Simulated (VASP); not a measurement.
# Dy (Fd-3m) in VASP: a series of runs

The runs below take Dy through single point, with PBE.

Everything below comes from runs of VASP 6.6.1. Logs are shortened: lines on timing, memory, paths and dates and some standing lists are left out, and cuts for length are marked.

### Step 1. The cell of the first run

It takes space group Fd-3m (No. 227, cubic). Conventional cell: a = 6.385 Å, b = 6.385 Å, c = 6.385 Å, α = 90.00°, β = 90.00°, γ = 90.00°. Dy (site symmetry -43m) has 4 Dy at 2.76 Å within 3.6 Å.

### Step 2. Single point, PBE, collinear spin, ferromagnetic start (volume scaled by 0.975)

File INCAR:

```
SYSTEM = Dy
PREC = Accurate ; ENCUT = 520
EDIFF = 1E-7 ; ISMEAR = -1
SIGMA = 0.05 ; LREAL = .FALSE.
LASPH = .TRUE. ; NELM = 150
ALGO = Normal ; ISIF = 2
LWAVE = .FALSE. ; LCHARG = .TRUE.
ISPIN = 2 ; MAGMOM = 5 5
LORBIT = 11 ; LMAXMIX = 6
GGA = PE ; LELF = .TRUE.
LVHAR = .TRUE. ; NBANDS = 31
```

File KPOINTS:

```
regular mesh
0
G
  9 9 9
  0 0 0
```

File POSCAR:

```
Dy
1.0
    0.0000000000      3.1924528322      3.1924528322
    3.1924528322      0.0000000000      3.1924528322
    3.1924528322      3.1924528322      0.0000000000
Dy
2
Direct
    0.0000000000      0.0000000000      0.0000000000
    0.2500000000      0.2500000000      0.2500000000
```

Potentials or basis: VASP PAW PBE potentials, release 64 (Dy).

Command:

```console
$ cat potpaw_PBE.64/Dy/POTCAR > POTCAR
$ mpirun -np 1 vasp_std > vasp.out
```

OUTCAR:

```text
SYSTEM = Dy
   PREC = Accurate
   ENCUT = 520
   EDIFF = 1E-7
   ISMEAR = -1
   LREAL = .FALSE.
   LASPH = .TRUE.
   NELM = 150
   ISIF = 2
   ISPIN = 2
   LORBIT = 11
   GGA = PE

 ion  position               nearest neighbor table
   1  0.000  0.000  0.000-   2 2.76   2 2.76   2 2.76   2 2.76
   2  0.250  0.250  0.250-   1 2.76   1 2.76   1 2.76   1 2.76

  LATTYP: Found a face centered cubic cell.
 ALAT       =     6.3849056644

  Lattice vectors:

 A1 = (   0.0000000000,   3.1924528322,   3.1924528322)
 A2 = (   3.1924528322,   0.0000000000,   3.1924528322)
 A3 = (   3.1924528322,   3.1924528322,   0.0000000000)

Analysis of symmetry for initial positions (statically):
=====================================================================
 Subroutine PRICEL returns:
 Original cell was already a primitive cell.

 Routine SETGRP: Setting up the symmetry group for a
 face centered cubic supercell.

 Subroutine GETGRP returns: Found 48 space group operations
 (whereof 24 operations were pure point group operations)
 out of a pool of 48 trial point group operations.

The static configuration has the point symmetry T_d .
 The point group associated with its full space group is O_h .

Analysis of symmetry for dynamics (positions and initial velocities):
=====================================================================
 Subroutine PRICEL returns:
 Original cell was already a primitive cell.

 Routine SETGRP: Setting up the symmetry group for a
 face centered cubic supercell.

 Subroutine GETGRP returns: Found 48 space group operations
 (whereof 24 operations were pure point group operations)
 out of a pool of 48 trial point group operations.

The dynamic configuration has the point symmetry T_d .
 The point group associated with its full space group is O_h .

Analysis of structural, dynamic, and magnetic symmetry:
=====================================================================
 Subroutine PRICEL returns:
 Original cell was already a primitive cell.

 Routine SETGRP: Setting up the symmetry group for a
 face centered cubic supercell.

 Subroutine GETGRP returns: Found 48 space group operations
 (whereof 24 operations were pure point group operations)
 out of a pool of 48 trial point group operations.

The overall configuration has the point symmetry T_d .
 The point group associated with its full space group is O_h .

 Subroutine INISYM returns: Found 48 space group operations
 (whereof 24 operations are pure point group operations),
 and found     1 'primitive' translations

----------------------------------------------------------------------------------------

                                     Primitive cell

  volume of cell :      65.0734

  direct lattice vectors                    reciprocal lattice vectors
     0.000000000  3.192452832  3.192452832    -0.156619385  0.156619385  0.156619385
     3.192452832  0.000000000  3.192452832     0.156619385 -0.156619385  0.156619385
     3.192452832  3.192452832  0.000000000     0.156619385  0.156619385 -0.156619385

  length of vectors
     4.514810093  4.514810093  4.514810093     0.271272733  0.271272733  0.271272733

  position of ions in fractional coordinates (direct lattice)
     0.000000000  0.000000000  0.000000000
     0.250000000  0.250000000  0.250000000

  ion indices of the primitive-cell ions
   primitive index   ion index
                 1           1
                 2           2

----------------------------------------------------------------------------------------

 KPOINTS: regular mesh

Automatic generation of k-mesh.
 Grid dimensions read from file:
 generate k-points for:    9    9    9

 Generating k-lattice:

  Cartesian coordinates                     Fractional coordinates (reciprocal lattice)
    -0.017402154  0.017402154  0.017402154     0.111111111  0.000000000  0.000000000
     0.017402154 -0.017402154  0.017402154     0.000000000  0.111111111  0.000000000
     0.017402154  0.017402154 -0.017402154     0.000000000  0.000000000  0.111111111

  Length of vectors
     0.030141415  0.030141415  0.030141415

  Shift w.r.t. Gamma in fractional coordinates (k-lattice)
     0.000000000  0.000000000  0.000000000

 Subroutine IBZKPT returns following result:
 ===========================================

 Found     35 irreducible k-points:

 Following reciprocal coordinates:
            Coordinates               Weight
  0.000000  0.000000  0.000000      1.000000
  0.111111  0.000000  0.000000      8.000000
  0.222222  0.000000  0.000000      8.000000
  0.333333  0.000000  0.000000      8.000000
  0.444444  0.000000  0.000000      8.000000
  0.111111  0.111111  0.000000      6.000000
[... 16 lines left out ...]
 -0.333333  0.333333  0.000000     12.000000
  0.444444  0.444444  0.000000      6.000000
 [... further k-points ...]
   k-points           NKPTS =     35   k-points in BZ     NKDIM =     35   number of bands    NBANDS=     31
   number of dos      NEDOS =    301   number of ions     NIONS =      2
   total plane-waves  NPLWV =  46656
   dimension x,y,z NGX =    36 NGY =   36 NGZ =   36
   dimension x,y,z NGXF=    72 NGYF=   72 NGZF=   72
   ions per type =               2
   NGX,Y,Z   is equivalent  to a cutoff of  13.26, 13.26, 13.26 a.u.
   NGXF,Y,Z  is equivalent  to a cutoff of  26.51, 26.51, 26.51 a.u.
 SYSTEM =  Dy
   PREC   = accura    normal or accurate (medium, high low for compatibility)
   ISTART =      0    job   : 0-new  1-cont  2-samecut
   ICHARG =      2    charge: 1-file 2-atom 10-const
   ISPIN  =      2    spin polarized calculation?
   LNONCOLLINEAR =      F non collinear calculations
   LSORBIT =      F    spin-orbit coupling
   LASPH  =      T    aspherical Exc in radial PAW
   ENCUT  =  520.0 eV  38.22 Ry    6.18 a.u.   8.39  8.39  8.39*2*pi/ulx,y,z
   NELM   =    150;   NELMIN=  2; NELMDL= -5     # of ELM steps
   EDIFF  = 0.1E-06   stopping-criterion for ELM
   LREAL  =      F    real-space projection
   EDIFFG = 0.1E-05   stopping-criterion for IOM
   NSW    =      0    number of steps for IOM
   IBRION =     -1    ionic relax: 0-MD 1-quasi-New 2-CG
   NFREE  =      0    steps in history (QN), initial steepest desc. (CG)
   ISIF   =      2    stress and relaxation
   ISYM   =      2    0-nonsym 1-usesym 2-fastsym
   POTIM  = 0.5000    time-step for ionic-motion
   TEBEG  =    0.0;   TEEND  =   0.0 temperature during run
   PSTRESS=    0.0 pullay stress
   NELECT =      40.0000    total number of electrons
   NUPDOWN=      -1.0000    fix difference up-down
   EMIN   =  10.00;   EMAX   =-10.00  energy-range for DOS
   EFERMI =   0.00;   METHOD = LEGACY
   ISMEAR =    -1;   SIGMA  =   0.05  broadening in eV -4-tet -1-fermi 0-gaus
   EFERMI_NEDOS =   21; number of points for ismear=-14 and -15
   IALGO  =     38    algorithm
   IMIX   =      4    mixing-type and parameters
     AMIX     =   0.40;   BMIX     =  1.00
     AMIX_MAG =   1.60;   BMIX_MAG =  1.00
  volume/ion in A,a.u.               =      32.54       219.57
  Fermi-wavevector in a.u.,A,eV,Ry     =   1.391961  2.630425 26.362035  1.937555
  Thomas-Fermi vector in A             =   2.515750
   LORBIT       =     11    0 simple, 1 ext, 2 COOP (PROOUT), +10 PAW based schemes
   GGA     = PE    functional components
   LHFCALC =     F    Hartree Fock is set to
   AEXX    =    0.0000 exact exchange contribution
   IVDW    =     0    specifies the selected vdW correction
   LEPSILON=     F    determine dielectric tensor
   LRPA    =     F    only Hartree local field effects (RPA)
 spin polarized calculation
  energy-cutoff  :      520.00
  volume of cell :       65.07
 maximum number of plane-waves:      1807
 NGX is ok and might be reduce to    36
   NGX = 17   NGY = 17   NGZ = 17

 number of electron      39.9999988 magnetization      10.9576338

 number of electron      39.9999991 magnetization       8.9223838

 Free energy of the ion-electron system (eV)
  ---------------------------------------------------
  ext. energy  EPLUGINS =         0.00000000
  ---------------------------------------------------
  free energy    TOTEN  =       -12.64564309 eV

  energy without entropy =      -12.58990386  energy(sigma->0) =      -12.61777348

 E-fermi :   2.1616     XC(G=0):  -9.7968

 val. band max:        2.1480197161   @ k =   0.4444   0.1111   0.0000
 cond. band min:       2.1628188082   @ k =   0.3333   0.2222   0.1111
 fundamental gap:      0.0147990921
 Fermi energy:         2.1615926850

 spin component 1

 k-point     1 :       0.0000    0.0000    0.0000
  band No.  band energies     occupation
      1     -45.1638      1.00000
      2     -44.5105      1.00000
      3     -21.5250      1.00000
      4     -21.5250      1.00000
      5     -21.5250      1.00000
      6     -20.1918      1.00000
[... 23 lines left out ...]
     30       5.4801      0.00000
     31       5.4801      0.00000
[... 751 lines left out ...]
      1     -44.8999      1.00000
      2     -44.7866      1.00000
      3     -21.8521      1.00000
      4     -21.8521      1.00000
      5     -20.9954      1.00000
      6     -20.7700      1.00000
[... 23 lines left out ...]
     30       5.8311      0.00000
     31       7.0414      0.00000

 [... further k-points ...]

 spin component 2

 k-point     1 :       0.0000    0.0000    0.0000
  band No.  band energies     occupation
      1     -43.2235      1.00000
      2     -42.4958      1.00000
      3     -20.2040      1.00000
      4     -20.2039      1.00000
      5     -20.2039      1.00000
      6     -18.7591      1.00000
[... 23 lines left out ...]
     30       5.9410      0.00000
     31       5.9410      0.00000
[... 751 lines left out ...]
      1     -42.9304      1.00000
      2     -42.8042      1.00000
      3     -20.5656      1.00000
      4     -20.5656      1.00000
      5     -19.6319      1.00000
      6     -19.3891      1.00000
[... 23 lines left out ...]
     30       6.5083      0.00000
     31       7.4479      0.00000

 [... further k-points ...]
[... 5 lines left out ...]
  --------------------------------------------------------------------------------------
  -------------------------------------------------------------------------------------
  Total       -0.1192317     -0.1192317     -0.1192317     -0.0000000      0.0000000      0.0000000
  in kB       -2.9356143     -2.9356143     -2.9356143     -0.0000000      0.0000000      0.0000000
  external PRESSURE =      -2.9356143 kB  Pullay stress =       0.0000000 kB

 VOLUME and BASIS-vectors are now :
 -----------------------------------------------------------------------------
  energy-cutoff  :      520.00
  volume of cell :       65.07
      direct lattice vectors                 reciprocal lattice vectors
     0.000000000  3.192452832  3.192452832    -0.156619385  0.156619385  0.156619385
     3.192452832  0.000000000  3.192452832     0.156619385 -0.156619385  0.156619385
     3.192452832  3.192452832  0.000000000     0.156619385  0.156619385 -0.156619385

 POSITION                                       TOTAL-FORCE (eV/Angst)
 -----------------------------------------------------------------------------------
      0.00000      0.00000      0.00000        -0.000000     -0.000000     -0.000000
      1.59623      1.59623      1.59623         0.000000      0.000000      0.000000
 -----------------------------------------------------------------------------------
    total drift:                                0.000000      0.000000     -0.000000

  FREE ENERGIE OF THE ION-ELECTRON SYSTEM (eV)
  ---------------------------------------------------
  free  energy   TOTEN  =       -12.6456430916 eV

  energy  without entropy=      -12.5899038603  energy(sigma->0) =      -12.61777348

 total charge

# of ion       s       p       d       f       tot
--------------------------------------------------
    1        2.119   5.771   0.780   9.415  18.084
    2        2.119   5.771   0.780   9.415  18.084
--------------------------------------------------
tot          4.238  11.541   1.560  18.829  36.168

 magnetization (x)

# of ion       s       p       d       f       tot
--------------------------------------------------
    1        0.018  -0.058   0.025   4.373   4.358
    2        0.018  -0.058   0.025   4.373   4.358
--------------------------------------------------
tot          0.035  -0.116   0.050   8.745   8.716
```

It took 3.3 min on 1 thread of Intel Xeon 6975P-C (Granite Rapids), shared host; peak memory 0.32 GiB.

What came out:

```yaml
Free_energy: -12.6456 eV
Pressure: -0.3 GPa
Net_moment: 8.92 μB per cell
Site_moments: Dy +4.36 μB
Valence_electrons_inside_the_program's_atomic_spheres: Dy 18.08
```

Levels at points of the mesh, in eV from the Fermi level:
Spin up:
```
           k point  band 21  band 22  band 23  band 24  band 25  band 26  band 27  band 28
(0.00, 0.00, 0.00)    -2.36    -2.36    -2.36    -0.13    -0.13     1.23     1.23     1.23
```
Spin down:
```
           k point  band 14  band 15  band 16  band 17  band 18  band 19
(0.00, 0.00, 0.00)     0.11     0.11     0.28     0.28     0.57     0.57
```

Caveat: the magnetic or orbital state may not be the lowest; spin-orbit coupling is left out, which moves the levels of the heavy elements.

(Part 1 of 2 ends here.)
